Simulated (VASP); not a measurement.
# IrO2 (P4_2/mnm) in VASP: further runs, part 2 of 2

VASP 6.6.1.

## Step 4: Single point, PBE, collinear spin (z stretched by -1 %, then relaxed in part)

Contents of INCAR:

```
PREC = Accurate ; ENCUT = 600
EDIFF = 1E-6 ; ISMEAR = -1
SIGMA = 0.05 ; LREAL = F
LASPH = T ; NELM = 200
ALGO = Normal ; ISIF = 2
LWAVE = F ; LCHARG = T
ISPIN = 2 ; MAGMOM = 1 1 0 0 0 0
LORBIT = 11 ; LMAXMIX = 4
GGA = PE ; LVHAR = T
NBANDS = 34 ; GGA_COMPAT = F
KPAR = 4
```

Contents of KPOINTS:

```
regular mesh
0
Gamma
  10 10 15
```

Contents of POSCAR:

```
IrO2
1.0
    4.4990000000      0.0000000000      0.0000000000
    0.0000000000      4.4990000000      0.0000000000
    0.0000000000      0.0000000000      3.1145400000
Ir O
2 4
Direct
    0.0000000000      0.0000000000      0.0000000000
    0.5000000000      0.5000000000      0.5000000000
    0.3070339043      0.3070339043      0.0000000000
    0.1929660957      0.8070339043      0.5000000000
    0.6929660957      0.6929660957      0.0000000000
    0.8070339043      0.1929660957      0.5000000000
```

Potentials or basis: VASP PAW PBE potentials, release 64 (Ir, O).

Started as:

```
> cat potpaw_PBE.64/Ir/POTCAR potpaw_PBE.64/O/POTCAR > POTCAR
> mpirun -np 4 vasp_std > vasp.out
```

OUTCAR:

```text
PREC = Accurate
   ENCUT = 600
   EDIFF = 1E-6
   ISMEAR = -1
   LREAL = F
   LASPH = T
   NELM = 200
   ISIF = 2
   ISPIN = 2
   LORBIT = 11
   GGA = PE

 ion  position               nearest neighbor table
   1  0.000  0.000  0.000-   3 1.95   5 1.95   4 1.98   6 1.98   4 1.98   6 1.98
   2  0.500  0.500  0.500-   4 1.95   6 1.95   5 1.98   3 1.98   3 1.98   5 1.98
   3  0.307  0.307  0.000-   1 1.95   2 1.98   2 1.98
   4  0.193  0.807  0.500-   2 1.95   1 1.98   1 1.98
   5  0.693  0.693  0.000-   1 1.95   2 1.98   2 1.98
   6  0.807  0.193  0.500-   2 1.95   1 1.98   1 1.98

  LATTYP: Found a simple tetragonal cell.
 ALAT       =     4.4990000000
 C/A-ratio  =     0.6922738386

  Lattice vectors:

 A1 = (   4.4990000000,   0.0000000000,   0.0000000000)
 A2 = (   0.0000000000,   4.4990000000,   0.0000000000)
 A3 = (   0.0000000000,   0.0000000000,   3.1145400000)

Analysis of symmetry for initial positions (statically):
=====================================================================
 Subroutine PRICEL returns:
 Original cell was already a primitive cell.

 Routine SETGRP: Setting up the symmetry group for a
 simple tetragonal supercell.

 Subroutine GETGRP returns: Found 16 space group operations
 (whereof  8 operations were pure point group operations)
 out of a pool of 16 trial point group operations.

The static configuration has the point symmetry D_2h.
 The point group associated with its full space group is D_4h.

Analysis of symmetry for dynamics (positions and initial velocities):
=====================================================================
 Subroutine PRICEL returns:
 Original cell was already a primitive cell.

 Routine SETGRP: Setting up the symmetry group for a
 simple tetragonal supercell.

 Subroutine GETGRP returns: Found 16 space group operations
 (whereof  8 operations were pure point group operations)
 out of a pool of 16 trial point group operations.

The dynamic configuration has the point symmetry D_2h.
 The point group associated with its full space group is D_4h.

Analysis of structural, dynamic, and magnetic symmetry:
=====================================================================
 Subroutine PRICEL returns:
 Original cell was already a primitive cell.

 Routine SETGRP: Setting up the symmetry group for a
 simple tetragonal supercell.

 Subroutine GETGRP returns: Found 16 space group operations
 (whereof  8 operations were pure point group operations)
 out of a pool of 16 trial point group operations.

The overall configuration has the point symmetry D_2h.
 The point group associated with its full space group is D_4h.

 Subroutine INISYM returns: Found 16 space group operations
 (whereof  8 operations are pure point group operations),
 and found     1 'primitive' translations

----------------------------------------------------------------------------------------

                                     Primitive cell

  volume of cell :      63.0414

  direct lattice vectors                    reciprocal lattice vectors
     4.499000000  0.000000000  0.000000000     0.222271616  0.000000000  0.000000000
     0.000000000  4.499000000  0.000000000     0.000000000  0.222271616  0.000000000
     0.000000000  0.000000000  3.114540000     0.000000000  0.000000000  0.321074701

  length of vectors
     4.499000000  4.499000000  3.114540000     0.222271616  0.222271616  0.321074701

[... 98 lines left out ...]
   PSTRESS=    0.0 pullay stress
   NELECT =      42.0000    total number of electrons
   NUPDOWN=      -1.0000    fix difference up-down
   EMIN   =  10.00;   EMAX   =-10.00  energy-range for DOS
   EFERMI =   0.00;   METHOD = LEGACY
   ISMEAR =    -1;   SIGMA  =   0.05  broadening in eV -4-tet -1-fermi 0-gaus
   EFERMI_NEDOS =   21; number of points for ismear=-14 and -15
   IALGO  =     38    algorithm
   IMIX   =      4    mixing-type and parameters
     AMIX     =   0.40;   BMIX     =  1.00
     AMIX_MAG =   1.60;   BMIX_MAG =  1.00
  volume/ion in A,a.u.               =      10.51        70.90
  Fermi-wavevector in a.u.,A,eV,Ry     =   1.429824  2.701976 27.815711  2.044397
  Thomas-Fermi vector in A             =   2.549736
   LORBIT       =     11    0 simple, 1 ext, 2 COOP (PROOUT), +10 PAW based schemes
   GGA     = PE    functional components
   LHFCALC =     F    Hartree Fock is set to
   AEXX    =    0.0000 exact exchange contribution
   IVDW    =     0    specifies the selected vdW correction
   LEPSILON=     F    determine dielectric tensor
   LRPA    =     F    only Hartree local field effects (RPA)
 spin polarized calculation
  energy-cutoff  :      600.00
  volume of cell :       63.04
 maximum number of plane-waves:      2132
 NGX is ok and might be reduce to    36

 number of electron      41.9999998 magnetization      -0.0076142

 number of electron      41.9999998 magnetization       0.0003278

 Free energy of the ion-electron system (eV)
  ---------------------------------------------------
  ext. energy  EPLUGINS =         0.00000000
  ---------------------------------------------------
  free energy    TOTEN  =       -42.15533184 eV

  energy without entropy =      -42.13164549  energy(sigma->0) =      -42.14348867

 E-fermi :   6.4415     XC(G=0): -12.0853

 val. band max:        6.4366066972   @ k =   0.4000   0.2000   0.2000
 cond. band min:       6.4496514290   @ k =   0.5000   0.5000   0.1333
 fundamental gap:      0.0130447318
 Fermi energy:         6.4414598493

 spin component 1

 k-point     1 :       0.0000    0.0000    0.0000
  band No.  band energies     occupation
      1     -14.9642      1.00000
      2     -13.7343      1.00000
      3     -12.6506      1.00000
      4     -12.6506      1.00000
      5      -3.5992      1.00000
      6      -3.3628      1.00000
[... 853 lines left out ...]
     32      19.6114      0.00000
     33      21.1924      0.00000

 [... further k-points ...]

 spin component 2

 k-point     1 :       0.0000    0.0000    0.0000
  band No.  band energies     occupation
      1     -14.9642      1.00000
      2     -13.7342      1.00000
      3     -12.6506      1.00000
      4     -12.6506      1.00000
      5      -3.5992      1.00000
      6      -3.3628      1.00000
[... 853 lines left out ...]
     32      19.6115      0.00000
     33      21.1924      0.00000

 [... further k-points ...]

 [bands above 33 left out]

------------------------ aborting loop because EDIFF is reached ----------------------------------------

  FORCE on cell =-STRESS in cart. coord.  units (eV):
  Direction    XX          YY          ZZ          XY          YZ          ZX
  --------------------------------------------------------------------------------------
  -------------------------------------------------------------------------------------
  Total        4.2192608      4.2192608      7.6032868      0.0000000      0.0000000      0.0000000
  in kB      107.2311719    107.2311719    193.2351175      0.0000000      0.0000000      0.0000000
  external PRESSURE =     135.8991537 kB  Pullay stress =       0.0000000 kB

 VOLUME and BASIS-vectors are now :
 -----------------------------------------------------------------------------
  energy-cutoff  :      600.00
  volume of cell :       63.04
      direct lattice vectors                 reciprocal lattice vectors
     4.499000000  0.000000000  0.000000000     0.222271616  0.000000000  0.000000000
     0.000000000  4.499000000  0.000000000     0.000000000  0.222271616  0.000000000
     0.000000000  0.000000000  3.114540000     0.000000000  0.000000000  0.321074701

 POSITION                                       TOTAL-FORCE (eV/Angst)
 -----------------------------------------------------------------------------------
      0.00000      0.00000      0.00000         0.000000      0.000000      0.000000
      2.24950      2.24950      1.55727         0.000000      0.000000      0.000000
      1.38135      1.38135      0.00000        -0.008309     -0.008309     -0.000000
      0.86815      3.63085      1.55727         0.008309     -0.008309     -0.000000
      3.11765      3.11765      0.00000         0.008309      0.008309      0.000000
      3.63085      0.86815      1.55727        -0.008309      0.008309      0.000000
 -----------------------------------------------------------------------------------
    total drift:                               -0.000000      0.000000     -0.000000

  FREE ENERGIE OF THE ION-ELECTRON SYSTEM (eV)
  ---------------------------------------------------
  free  energy   TOTEN  =       -42.1553318441 eV

  energy  without entropy=      -42.1316454884  energy(sigma->0) =      -42.14348867

 total charge

# of ion       s       p       d       tot
------------------------------------------
    1        0.636   0.864   6.920   8.419
    2        0.636   0.864   6.920   8.419
    3        1.550   3.474   0.000   5.025
    4        1.550   3.474   0.000   5.025
    5        1.550   3.474   0.000   5.025
    6        1.550   3.474   0.000   5.025
--------------------------------------------------
tot          7.474  15.625  13.839  36.938

 magnetization (x)

# of ion       s       p       d       tot
------------------------------------------
    1        0.000   0.000   0.000   0.000
    2        0.000   0.000   0.000   0.000
    3       -0.000   0.000   0.000   0.000
    4       -0.000   0.000   0.000   0.000
    5       -0.000   0.000   0.000   0.000
    6       -0.000   0.000   0.000   0.000
--------------------------------------------------
tot          0.000   0.000   0.000   0.000
```

Wall time 4.4 min (4 MPI ranks of Oxide Virtual Turin-like, shared host); peak memory 0.64 GiB.

Results:

| Quantity | Value |
| --- | --- |
| Free energy | -42.1553 eV |
| Pressure | 13.6 GPa |
| Largest force | 0.012 eV/Å |
| Band gap on the k mesh | zero (filled and empty bands overlap) |
| Net moment | 0.00 μB per cell |
| Valence electrons inside the program's atomic spheres | Ir 8.42; O 5.03 |

Forces on the atoms (eV/Å):
```
Ir   0.000  0.000  0.000
Ir   0.000  0.000  0.000
O   -0.008 -0.008  0.000
O    0.008 -0.008  0.000
O    0.008  0.008  0.000
O   -0.008  0.008  0.000
```

Levels at points of the mesh, in eV from the Fermi level:
Spin up:
| k point | band 19 | band 20 | band 21 | band 22 | band 23 | band 24 |
| --- | --- | --- | --- | --- | --- | --- |
| (0.00, 0.00, 0.00) | -2.45 | -2.34 | -2.31 | 0.80 | 1.28 | 4.25 |
| (0.50, 0.00, 0.00) | -1.29 | -1.29 | -0.29 | -0.29 | 3.64 | 3.64 |
| (0.50, 0.50, 0.00) | -2.41 | -2.41 | 0.22 | 0.22 | 2.59 | 2.59 |
Spin down:
```
           k point  band 19  band 20  band 21  band 22  band 23  band 24
(0.00, 0.00, 0.00)    -2.45    -2.34    -2.31     0.80     1.28     4.25
(0.50, 0.00, 0.00)    -1.29    -1.29    -0.29    -0.29     3.64     3.64
(0.50, 0.50, 0.00)    -2.41    -2.41     0.22     0.22     2.59     2.59
```

Caveat: the cell differs from its parent crystal (z stretched by -1 %, then relaxed in part); the stress differs along the axes, from 11 to 19 GPa; spin-orbit coupling is left out, which moves the levels of the heavy elements.

## Step 5: Overview

```csv
cell,gap on the mesh (eV),pressure (GPa),moment (μB),largest force (eV/Å)
"a = 4.499, b = 4.499, c = 3.083 Å, 6 atoms, atomic positions A",none,17.7,0.00,0.02
"a = 4.558, b = 4.558, c = 3.187 Å, 6 atoms, atomic positions B",none,-1.9,0.00,0.02
"a = 4.499, b = 4.499, c = 3.115 Å, 6 atoms, atomic positions C",none,13.6,0.00,0.01
```

Alike in all rows: task single point; level PBE; potentials or basis VASP PAW PBE potentials, release 64 (Ir, O); spin collinear; k mesh 10 × 10 × 15; cutoff (eV) 600; smearing fermi-dirac 0.05 eV.

Caveats: spin-orbit coupling is left out, which moves the levels of the heavy elements; the stress differs along the axes, from 13 to 26 GPa (at least some runs); the stress differs along the axes, from 11 to 19 GPa (at least some runs).

Absolute energies hang on the potentials; compare differences alone.
